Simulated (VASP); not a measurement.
Write the native input for VASP 6.6.1 that does the following.

| Item | Value |
| --- | --- |
| Task | relaxation of cell and atoms |
| Functional | PBE |
| Potentials or basis | VASP PAW PBE potentials, release 64 (Zn, O) |
| Cutoff | 600 eV |
| k mesh | 6 × 6 × 6 |
| Occupations | gaussian, width 0.1 eV |
| Spin | collinear spin, ferromagnetic start |
| Starting moments | [0.0, 0.0, 1.0, 1.0] μB |
| Dipole correction | no |
| Further INCAR settings | ALGO = Normal; EDIFF = 1e-06; IBRION = 2; EDIFFG = -0.04; NSW = 90; ISIF = 3 |

The structure of ZnO lies in POSCAR:

```
ZnO
1.0
    1.4583657500      0.8419878600      5.3003504600
   -1.4583657500      0.8419878600      5.3003504600
    0.0000000000     -1.6839757200      5.3003504600
Zn O
2 2
Direct
    0.1899717600      0.1899717600      0.1899717600
    0.8100282400      0.8100282400      0.8100282400
    0.5000000000      0.5000000000      0.5000000000
    0.0000000000      0.0000000000      0.0000000000
```

The input as run:

INCAR

```
SYSTEM = ZnO
PREC = Accurate
ENCUT = 600
EDIFF = 1E-6
ISMEAR = 0
SIGMA = 0.1
LREAL = .False.
LASPH = .True.
NELM = 150
ALGO = Normal
ISIF = 3
LWAVE = .False.
LCHARG = .False.
ISPIN = 2
MAGMOM = 0 0 1 1
LORBIT = 11
GGA = PE
IBRION = 2
NSW = 90
EDIFFG = -0.04
```

KPOINTS

```
regular mesh
0
Gamma
  6 6 6
  0 0 0
```

Potentials or basis: VASP PAW PBE potentials, release 64 (Zn, O).

Run with:

```bash
$ cat potpaw_PBE.64/Zn/POTCAR potpaw_PBE.64/O/POTCAR > POTCAR
$ mpirun -np 1 vasp_std > vasp.out
```

Results of the run:

* Relaxed volume: 10.21 Å³/atom
* Relaxed cell: a = 5.299 Å, b = 5.299 Å, c = 5.299 Å, α = 33.71°, β = 33.71°, γ = 33.71°
* Space group after relaxing (to 0.1 Å): Fm-3m (No. 225)
* Energy gained by relaxing: 4921.1 meV/atom
* Ionic steps: 21
* Pressure after relaxing: -0.2 GPa
* Largest force after relaxing: 0.024 eV/Å
* Band gap on the k mesh: 0.69 eV (least direct gap 0.70 eV)
* Net moment: 0.00 μB per cell
* Valence electrons inside the program's atomic spheres: Zn 10.66; O 4.97

Caveat: semilocal functionals underestimate gaps, and a narrow one can read as zero.

Wall time 44 min on 1 thread of Intel(R) Xeon(R) Platinum 8559C (Emerald Rapids), on a shared host, peak memory 0.47 GiB.
